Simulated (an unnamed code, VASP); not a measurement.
**One calculation of MoSe, two programs**

```xyz
2
Lattice="3.5312 0.0000 0.0000 0.0000 3.5312 0.0000 0.0000 0.0000 3.5312" Properties=species:S:1:pos:R:3 pbc="T T T"
Mo    0.0000    0.0000    0.0000
Se    1.7656    1.7656    1.7656
```

Alike in both runs: task relaxation of cell and atoms; functional r2SCAN; k mesh 12 × 12 × 12; occupations gaussian, width 0.1 eV; no spin polarisation; Hubbard terms Mo d U = 4.38 eV.

|  | VASP | unnamed code |
| --- | --- | --- |
| version | VASP 6.6.1 | unnamed code |
| potentials or method | VASP PAW PBE potentials, release 64 (Mo_sv, Se), cutoff 600 eV | scalar-relativistic, plane waves, PAW |
| valence electrons in the cell | 20 | 30 |

```csv
,VASP,unnamed code,unnamed code less VASP
"gap on the k mesh at the Fermi level, each at its own relaxed structure (eV)",0.49,1.11,+0.626
relaxed volume (Å³/atom),18.50,18.71,+0.206
relaxed cell length with the largest relative difference (Å),3.332,3.345,+0.0124
```

VASP's potentials were made for PBE, not for r2SCAN. The programs project onto different local orbitals, so the same U acts differently, and such runs can settle in different states. VASP's potentials hold 20 valence electrons a cell and the unnamed code's 30, so a difference there can come from the potentials and not from the codes.

Noted on VASP's run: the volume moved by over 15 %.

How long it took:

|  | VASP | unnamed code |
| --- | --- | --- |
| wall time | not given | 37 s |
| run on | 1 core | 1 thread |
| processor | Intel Xeon 6975P-C (Granite Rapids) | AMD EPYC 7R43 (Zen 3) |
| launch command | `mpirun -np 1 vasp_std > vasp.out` | `dft run input.yaml --threads 1 --pin off --max-ram 2560MiB --backend cpu --events-out ev --progress --plain --runs-dir out` |

Each run was timed once on a host shared with other jobs, which can slow it. The unnamed code's time covers its whole relaxation, of 5 steps. The unnamed code was a development build. These times show the scale of the cost.
